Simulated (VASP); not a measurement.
# PmO2 (Fm-3m) in VASP: single point with PBE

Aim: the single point of PmO2 with PBE.

Everything below comes from runs of VASP 6.6.1. Logs are shortened: lines on timing, memory, paths and dates and some standing lists are left out, and cuts for length are marked.

### 1 The cell of the first run

The structure is cubic, space group Fm-3m (No. 225). Conventional cell: a = 5.350 Å, b = 5.350 Å, c = 5.350 Å, α = 90.00°, β = 90.00°, γ = 90.00°. Within 3.1 Å of Pm (site symmetry m-3m) lie 8 O at 2.32 Å. O (site symmetry -43m) has 4 Pm at 2.32 Å and 6 O at 2.67 to 2.68 Å within 3.1 Å.

### 2 Single point, PBE, collinear spin, ferromagnetic start

File INCAR:

```
  PREC = Accurate
  ENCUT = 600
  EDIFF = 1E-6
  ISMEAR = 1
  SIGMA = 0.1
  LREAL = False
  LASPH = True
  NELM = 200
  ALGO = Normal
  ISIF = 2
  LWAVE = False
  LCHARG = False
  ISPIN = 2
  MAGMOM = 0.5 0 0
  LORBIT = 11
  LMAXMIX = 6
  GGA = PE
  NBANDS = 24
  GGA_COMPAT = False
```

File KPOINTS:

```
Automatic mesh
0
Gamma
  9 9 9
```

File POSCAR:

```
PmO2
1.0
    0.0000000000      2.6750000000      2.6750000000
    2.6750000000      0.0000000000      2.6750000000
    2.6750000000      2.6750000000      0.0000000000
Pm O
1 2
Direct
    0.0000000000      0.0000000000      0.0000000000
    0.2500000000      0.2500000000      0.2500000000
    0.7500000000      0.7500000000      0.7500000000
```

Potentials or basis: VASP PAW PBE potentials, release 64 (Pm, O).

Started as:

```sh
cat potpaw_PBE.64/Pm/POTCAR potpaw_PBE.64/O/POTCAR > POTCAR
mpirun -np 1 vasp_std > vasp.out
```

OUTCAR:

```text
PREC = Accurate
   ENCUT = 600
   EDIFF = 1E-6
   ISMEAR = 1
   LREAL = False
   LASPH = True
   NELM = 200
   ISIF = 2
   ISPIN = 2
   LORBIT = 11
   GGA = PE

 ion  position               nearest neighbor table
   1  0.000  0.000  0.000-   3 2.32   3 2.32   3 2.32   2 2.32   3 2.32   2 2.32   2 2.32   2 2.32

   2  0.250  0.250  0.250-   1 2.32   1 2.32   1 2.32   1 2.32
   3  0.750  0.750  0.750-   1 2.32   1 2.32   1 2.32   1 2.32

  LATTYP: Found a face centered cubic cell.
 ALAT       =     5.3500000000

  Lattice vectors:

 A1 = (   0.0000000000,   2.6750000000,   2.6750000000)
 A2 = (   2.6750000000,   0.0000000000,   2.6750000000)
 A3 = (   2.6750000000,   2.6750000000,   0.0000000000)

Analysis of symmetry for initial positions (statically):
=====================================================================
 Subroutine PRICEL returns:
 Original cell was already a primitive cell.

 Routine SETGRP: Setting up the symmetry group for a
 face centered cubic supercell.

 Subroutine GETGRP returns: Found 48 space group operations
 (whereof 48 operations were pure point group operations)
 out of a pool of 48 trial point group operations.

The static configuration has the point symmetry O_h .

Analysis of symmetry for dynamics (positions and initial velocities):
=====================================================================
 Subroutine PRICEL returns:
 Original cell was already a primitive cell.

 Routine SETGRP: Setting up the symmetry group for a
 face centered cubic supercell.

 Subroutine GETGRP returns: Found 48 space group operations
 (whereof 48 operations were pure point group operations)
 out of a pool of 48 trial point group operations.

The dynamic configuration has the point symmetry O_h .

Analysis of structural, dynamic, and magnetic symmetry:
=====================================================================
 Subroutine PRICEL returns:
 Original cell was already a primitive cell.

 Routine SETGRP: Setting up the symmetry group for a
 face centered cubic supercell.

 Subroutine GETGRP returns: Found 48 space group operations
 (whereof 48 operations were pure point group operations)
 out of a pool of 48 trial point group operations.

The overall configuration has the point symmetry O_h .

 Subroutine INISYM returns: Found 48 space group operations
 (whereof 48 operations are pure point group operations),
 and found     1 'primitive' translations

----------------------------------------------------------------------------------------

                                     Primitive cell

  volume of cell :      38.2826

  direct lattice vectors                    reciprocal lattice vectors
     0.000000000  2.675000000  2.675000000    -0.186915888  0.186915888  0.186915888
     2.675000000  0.000000000  2.675000000     0.186915888 -0.186915888  0.186915888
     2.675000000  2.675000000  0.000000000     0.186915888  0.186915888 -0.186915888

  length of vectors
     3.783021279  3.783021279  3.783021279     0.323747814  0.323747814  0.323747814

  position of ions in fractional coordinates (direct lattice)
     0.000000000  0.000000000  0.000000000
     0.250000000  0.250000000  0.250000000
     0.750000000  0.750000000  0.750000000

  ion indices of the primitive-cell ions
   primitive index   ion index
                 1           1
                 2           2
                 3           3

----------------------------------------------------------------------------------------

 KPOINTS: Automatic mesh

Automatic generation of k-mesh.
 Grid dimensions read from file:
 generate k-points for:    9    9    9

 Generating k-lattice:

  Cartesian coordinates                     Fractional coordinates (reciprocal lattice)
    -0.020768432  0.020768432  0.020768432     0.111111111  0.000000000  0.000000000
     0.020768432 -0.020768432  0.020768432     0.000000000  0.111111111  0.000000000
     0.020768432  0.020768432 -0.020768432     0.000000000  0.000000000  0.111111111

  Length of vectors
     0.035971979  0.035971979  0.035971979

  Shift w.r.t. Gamma in fractional coordinates (k-lattice)
     0.000000000  0.000000000  0.000000000

 Subroutine IBZKPT returns following result:
 ===========================================

 Found     35 irreducible k-points:

 Following reciprocal coordinates:
            Coordinates               Weight
  0.000000  0.000000  0.000000      1.000000
  0.111111  0.000000  0.000000      8.000000
  0.222222  0.000000  0.000000      8.000000
  0.333333  0.000000  0.000000      8.000000
  0.444444  0.000000  0.000000      8.000000
  0.111111  0.111111  0.000000      6.000000
[... 16 lines left out ...]
 -0.333333  0.333333  0.000000     12.000000
  0.444444  0.444444  0.000000      6.000000
 [... further k-points ...]
   k-points           NKPTS =     35   k-points in BZ     NKDIM =     35   number of bands    NBANDS=     24
   number of dos      NEDOS =    301   number of ions     NIONS =      3
   total plane-waves  NPLWV =  27000
   dimension x,y,z NGX =    30 NGY =   30 NGZ =   30
   dimension x,y,z NGXF=    60 NGYF=   60 NGZF=   60
   ions per type =               1   2
   NGX,Y,Z   is equivalent  to a cutoff of  13.18, 13.18, 13.18 a.u.
   NGXF,Y,Z  is equivalent  to a cutoff of  26.37, 26.37, 26.37 a.u.
 SYSTEM =  unknown system
   PREC   = accura    normal or accurate (medium, high low for compatibility)
   ISTART =      0    job   : 0-new  1-cont  2-samecut
   ICHARG =      2    charge: 1-file 2-atom 10-const
   ISPIN  =      2    spin polarized calculation?
   LNONCOLLINEAR =      F non collinear calculations
   LSORBIT =      F    spin-orbit coupling
   LASPH  =      T    aspherical Exc in radial PAW
   ENCUT  =  600.0 eV  44.10 Ry    6.64 a.u.   7.56  7.56  7.56*2*pi/ulx,y,z
   NELM   =    200;   NELMIN=  2; NELMDL= -5     # of ELM steps
   EDIFF  = 0.1E-05   stopping-criterion for ELM
   LREAL  =      F    real-space projection
   EDIFFG = 0.1E-04   stopping-criterion for IOM
   NSW    =      0    number of steps for IOM
   IBRION =     -1    ionic relax: 0-MD 1-quasi-New 2-CG
   NFREE  =      0    steps in history (QN), initial steepest desc. (CG)
   ISIF   =      2    stress and relaxation
   ISYM   =      2    0-nonsym 1-usesym 2-fastsym
   POTIM  = 0.5000    time-step for ionic-motion
   TEBEG  =    0.0;   TEEND  =   0.0 temperature during run
   PSTRESS=    0.0 pullay stress
   NELECT =      27.0000    total number of electrons
   NUPDOWN=      -1.0000    fix difference up-down
   EMIN   =  10.00;   EMAX   =-10.00  energy-range for DOS
   EFERMI =   0.00;   METHOD = LEGACY
   ISMEAR =     1;   SIGMA  =   0.10  broadening in eV -4-tet -1-fermi 0-gaus
   EFERMI_NEDOS =   21; number of points for ismear=-14 and -15
   IALGO  =     38    algorithm
   IMIX   =      4    mixing-type and parameters
     AMIX     =   0.40;   BMIX     =  1.00
     AMIX_MAG =   1.60;   BMIX_MAG =  1.00
  volume/ion in A,a.u.               =      12.76        86.11
  Fermi-wavevector in a.u.,A,eV,Ry     =   1.457233  2.753771 28.892349  2.123528
  Thomas-Fermi vector in A             =   2.574058
   LORBIT       =     11    0 simple, 1 ext, 2 COOP (PROOUT), +10 PAW based schemes
   GGA     = PE    functional components
   LHFCALC =     F    Hartree Fock is set to
   AEXX    =    0.0000 exact exchange contribution
   IVDW    =     0    specifies the selected vdW correction
   LEPSILON=     F    determine dielectric tensor
   LRPA    =     F    only Hartree local field effects (RPA)
 spin polarized calculation
 Methfessel and Paxton  Order N= 1 SIGMA  =   0.10
  energy-cutoff  :      600.00
  volume of cell :       38.28
 maximum number of plane-waves:      1299
 NGX is ok and might be reduce to    30

 number of electron      27.0000004 magnetization      -1.0069881

 number of electron      27.0000001 magnetization       3.0021695

 Free energy of the ion-electron system (eV)
  ---------------------------------------------------
  ext. energy  EPLUGINS =         0.00000000
  ---------------------------------------------------
  free energy    TOTEN  =       -26.13077910 eV

  energy without entropy =      -26.13691532  energy(sigma->0) =      -26.13282450

 E-fermi :   4.9851     XC(G=0): -11.4176

 val. band max:        4.9671419797   @ k =  -0.4444   0.4444   0.0000
 cond. band min:       5.2361671254   @ k =  -0.4444   0.1111   0.0000
 fundamental gap:      0.2690251456
 Fermi energy:         4.9850926968

 spin component 1

 k-point     1 :       0.0000    0.0000    0.0000
  band No.  band energies     occupation
      1     -32.0316      1.00000
      2     -11.8664      1.00000
      3     -11.8664      1.00000
      4     -11.8664      1.00000
      5     -11.8069      1.00000
      6     -10.4063      1.00000
[... 16 lines left out ...]
     23      17.2049      0.00000
     24      17.2049      0.00000
[... 598 lines left out ...]
      2     -14.6963      1.00000
      3     -12.2885      1.00000
      4     -12.2885      1.00000
      5     -11.1967      1.00000
      6      -8.0701      1.00000
[... 16 lines left out ...]
     23      15.4243      0.00000
     24      15.4243      0.00000

 [... further k-points ...]

 spin component 2

 k-point     1 :       0.0000    0.0000    0.0000
  band No.  band energies     occupation
      1     -30.4423      1.00000
      2     -12.1536      1.00000
      3     -10.8909      1.00000
      4     -10.7172      1.00000
      5     -10.7172      1.00000
      6     -10.7172      1.00000
[... 16 lines left out ...]
     23      17.5794      0.00000
     24      17.5794      0.00000
[... 598 lines left out ...]
      2     -14.4282      1.00000
      3     -11.6447      1.00000
      4     -11.2190      1.00000
      5     -11.2190      1.00000
      6      -7.6085      1.00000
[... 16 lines left out ...]
     23      15.9882      0.00000
     24      15.9882      0.00000

 [... further k-points ...]

------------------------ aborting loop because EDIFF is reached ----------------------------------------

  FORCE on cell =-STRESS in cart. coord.  units (eV):
  Direction    XX          YY          ZZ          XY          YZ          ZX
  --------------------------------------------------------------------------------------
  -------------------------------------------------------------------------------------
  Total        1.5244472      1.5244472      1.5244472     -0.0000000      0.0000000      0.0000000
  in kB       63.8001360     63.8001360     63.8001360     -0.0000000      0.0000000      0.0000000
  external PRESSURE =      63.8001360 kB  Pullay stress =       0.0000000 kB

 VOLUME and BASIS-vectors are now :
 -----------------------------------------------------------------------------
  energy-cutoff  :      600.00
  volume of cell :       38.28
      direct lattice vectors                 reciprocal lattice vectors
     0.000000000  2.675000000  2.675000000    -0.186915888  0.186915888  0.186915888
     2.675000000  0.000000000  2.675000000     0.186915888 -0.186915888  0.186915888
     2.675000000  2.675000000  0.000000000     0.186915888  0.186915888 -0.186915888

 POSITION                                       TOTAL-FORCE (eV/Angst)
 -----------------------------------------------------------------------------------
      0.00000      0.00000      0.00000         0.000000     -0.000000     -0.000000
      1.33750      1.33750      1.33750         0.000000      0.000000      0.000000
      4.01250      4.01250      4.01250        -0.000000     -0.000000      0.000000
 -----------------------------------------------------------------------------------
    total drift:                                0.000000     -0.000000      0.000000

  FREE ENERGIE OF THE ION-ELECTRON SYSTEM (eV)
  ---------------------------------------------------
  free  energy   TOTEN  =       -26.1307790974 eV

  energy  without entropy=      -26.1369153191  energy(sigma->0) =      -26.13282450

 total charge

# of ion       s       p       d       f       tot
--------------------------------------------------
    1        2.009   5.658   0.610   3.989  12.266
    2        1.576   3.422   0.000   0.000   4.998
    3        1.576   3.422   0.000   0.000   4.998
--------------------------------------------------
tot          5.160  12.502   0.610   3.989  22.261

 magnetization (x)

# of ion       s       p       d       f       tot
--------------------------------------------------
    1       -0.010  -0.011   0.034   3.488   3.501
    2       -0.006  -0.251   0.000   0.000  -0.257
    3       -0.006  -0.251   0.000   0.000  -0.257
--------------------------------------------------
tot         -0.023  -0.512   0.034   3.488   2.987
```

Run time: 4.4 min. Hardware: 1 thread of AMD EPYC 7R43 (Zen 3), shared host; peak memory 0.25 GiB.

What came out:

| Property | Result |
| --- | --- |
| Free energy | -26.1308 eV |
| Pressure | 6.4 GPa |
| Band gap on the k mesh | 0.27 eV (least direct gap 0.33 eV) |
| Net moment | 3.00 μB per cell |
| Site moments | Pm +3.50; O -0.26 μB |
| Valence electrons inside the program's atomic spheres | Pm 12.27; O 5.00 |

Levels at points of the mesh, in eV from the valence-band top:
Spin up:
```
           k point  band 12  band 13  band 14  band 15  band 16  band 17  band 18  band 19
(0.00, 0.00, 0.00)    -1.01    -0.29    -0.29    -0.29     0.99     1.43     1.43     1.43
```
Spin down:
| k point | band 10 | band 11 | band 12 | band 13 | band 14 | band 15 |
| --- | --- | --- | --- | --- | --- | --- |
| (0.00, 0.00, 0.00) | -0.87 | -0.87 | -0.87 | 2.72 | 2.96 | 2.96 |

Caveat: the magnetic or orbital state may not be the lowest; the cell stands under pressure; spin-orbit coupling is left out, which moves the levels of the heavy elements; an odd mesh through Γ misses points on the zone boundary, where band edges can lie; semilocal functionals describe open f shells poorly, which spoils levels, moments and volumes. The state reached can hang on the start; a lower one may exist.
